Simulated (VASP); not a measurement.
Input of a VASP 6.6.1 run:

Contents of INCAR:

```
ALGO = Normal
EDIFF = 1E-6
ENCUT = 410
GGA = PE
GGA_COMPAT = False
ISIF = 2
ISMEAR = -1
ISPIN = 2
LASPH = True
LCHARG = True
LELF = True
LORBIT = 11
LREAL = False
LVHAR = True
LWAVE = False
MAGMOM = 2
NBANDS = 17
NELM = 200
PREC = Accurate
SIGMA = 0.1
```

File KPOINTS:

```
k-points
0
Gamma
  1 1 1
```

File POSCAR:

```
Ge
1.0
    8.0000000000      0.0000000000      0.0000000000
    0.0000000000      8.6000000000      0.0000000000
    0.0000000000      0.0000000000      9.1000000000
Ge
1
Direct
    0.2100000000      0.4400000000      0.5900000000
```

Potentials or basis: VASP PAW PBE potentials, release 64 (Ge_d).

Launch:

```bash
$ cat potpaw_PBE.64/Ge_d/POTCAR > POTCAR
$ mpirun -np 1 vasp_gam > vasp.out
```

Q: Predict the site moments.

A: Ge +0.77 μB.

Q: Predict the gap between the frontier levels.

A: 0.01 eV.

Q: Estimate the net moment.

A: 2.00 μB per cell.

Cost: the PBE single point behind this took 67 s of wall time on one MPI rank of Intel Xeon 6975P-C. The host was shared with other jobs.
